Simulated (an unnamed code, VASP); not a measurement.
Two plane-wave programs on NaF

Contents of POSCAR:

```
NaF
1.0
    0.0000000000      2.2972497876      2.2972497876
    2.2972497876      0.0000000000      2.2972497876
    2.2972497876      2.2972497876      0.0000000000
Na F
1 1
Direct
    0.0000000000      0.0000000000      0.0000000000
    0.5000000000      0.5000000000      0.5000000000
```

The input INCAR.step1:

```
PREC     = Accurate       # precision mode
ENCUT    = 520            # plane-wave cutoff, eV
EDIFF    = 1E-5           # SCF threshold, eV
ISMEAR   = 0              # smearing method
SIGMA    = 0.01           # smearing width, eV
LREAL    = False          # projectors in reciprocal space
LASPH    = True           # aspherical terms in the spheres
NELM     = 80             # most SCF steps
ALGO     = Normal         # electronic algorithm
ISIF     = 2              # what is computed and relaxed
LWAVE    = True           # write WAVECAR
LCHARG   = False          # write CHGCAR
NBANDS   = 14             # bands
GGA      = PE             # functional
```

Contents of INCAR.step2:

```
PREC     = Accurate       # precision mode
ENCUT    = 520            # plane-wave cutoff, eV
EDIFF    = 1E-7           # SCF threshold, eV
ISMEAR   = 0              # smearing method
SIGMA    = 0.01           # smearing width, eV
LREAL    = False          # projectors in reciprocal space
LASPH    = True           # aspherical terms in the spheres
NELM     = 80             # most SCF steps
ALGO     = Normal         # electronic algorithm
ISIF     = 2              # what is computed and relaxed
LWAVE    = False          # write WAVECAR
LCHARG   = False          # write CHGCAR
GGA      = PE             # functional
LHFCALC  = True           # exact exchange
AEXX     = 0.25           # exact-exchange fraction
PRECFOCK = Normal       
NBANDS   = 14             # bands
ISTART   = 1
```

The input KPOINTS:

```
Automatic mesh
0
Gamma
  6 6 6
```

Input for the unnamed code:

```yaml
crystal:
  lattice:
    - [0.0, 2.2972497876, 2.2972497876]
    - [2.2972497876, 0.0, 2.2972497876]
    - [2.2972497876, 2.2972497876, 0.0]
  atoms:
    - { symbol: Na, position: [0.0, 0.0, 0.0] }
    - { symbol: F, position: [0.5, 0.5, 0.5] }
kpoints:
  mp_grid: { grid: [6, 6, 6] }
  band_path:
    path:
      - [0.0, 0.0, 0.0]
      - [0.5, 0.0, 0.5]
      - [0.625, 0.25, 0.625]
      - [0.375, 0.375, 0.75]
      - [0.5, 0.5, 0.5]
      - [0.5, 0.25, 0.75]
    npoints: 1
hamiltonian:
  xc: pbe0
scf:
  occupations: { method: fixed }
  n_extra_bands: 4
output:
  forces: true
  stress: true
  eigenvalues: true
```

Alike in both runs: task single point; functional PBE0; k mesh 6 × 6 × 6; no spin polarisation.

|  | VASP | unnamed code |
| --- | --- | --- |
| version | VASP 6.6.1 | unnamed code |
| potentials or method | VASP PAW PBE potentials, release 64 (Na_pv, F) | plane waves, PAW |
| plane-wave cutoff (eV) | 520 | 420 |
| occupations | gaussian, width 0.01 eV | fixed |
| valence electrons in the cell | 14 | 16 |

|  | VASP | unnamed code | unnamed code less VASP |
| --- | --- | --- | --- |
| gap on the k mesh at the Fermi level (eV) | 9.38 | 9.40 | +0.024 |
| pressure (GPa) | 1.6 | 1.4 | -0.12 |

VASP's potentials hold 14 valence electrons a cell and the unnamed code's 16, so a difference there can come from the potentials and not from the codes. The unnamed code's warnings: stress exchange threshold loose, stress scf threshold loose.

Time and hardware:

|  | unnamed code | VASP |
| --- | --- | --- |
| wall time | 15 s | not given |
| run on | 2 threads | 1 core |
| processor | Arm Neoverse V1 | Intel Xeon Platinum 8259CL (Skylake/Cascade Lake) |
| launch command | `dft run input.yaml --threads 2 --pin off --max-ram 2211MiB --backend cpu --events-out ev --progress --plain --runs-dir out` | `mpirun -np 1 vasp_std > vasp.out` |

Each time is that of a single run on a shared host, so it is rough. A run may also have computed things that aren't shown. The unnamed code was a development build.
